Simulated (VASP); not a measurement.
A run of VASP 6.6.1:

Contents of INCAR:

```
SYSTEM = Rh
PREC = Accurate ; ENCUT = 520
EDIFF = 1E-6 ; ISMEAR = 0
SIGMA = 0.15 ; LREAL = .FALSE.
LASPH = .TRUE. ; NELM = 60
ALGO = Fast ; ISIF = 2
LWAVE = .FALSE. ; LCHARG = .FALSE.
GGA = PS ; NBANDS = 14
```

KPOINTS

```
regular mesh
0
G
  22 22 22
  0 0 0
```

Contents of POSCAR:

```
Rh
1.0
    0.0000000000      1.8540112500      1.9966275000
    1.8540112500      0.0000000000      1.9966275000
    1.8540112500      1.8540112500      0.0000000000
Rh
1
Direct
    0.0000000000      0.0000000000      0.0000000000
```

Potentials or basis: VASP PAW PBE potentials, release 64 (Rh_pv).

Launch:

```console
$ cat potpaw_PBE.64/Rh_pv/POTCAR > POTCAR
$ mpirun -np 1 vasp_std > vasp.out
```

Hardware: 1 thread of Intel(R) Xeon(R) Platinum 8375C CPU @ 2.90GHz (Ice Lake), on a shared host.

Problem. Estimate the wall time of this run.

Solution. It took 2.6 min on 1 thread of Intel(R) Xeon(R) Platinum 8375C CPU @ 2.90GHz (Ice Lake), on a shared host, peak memory 0.25 GiB. Counts: scf iterations 12, k points 834.
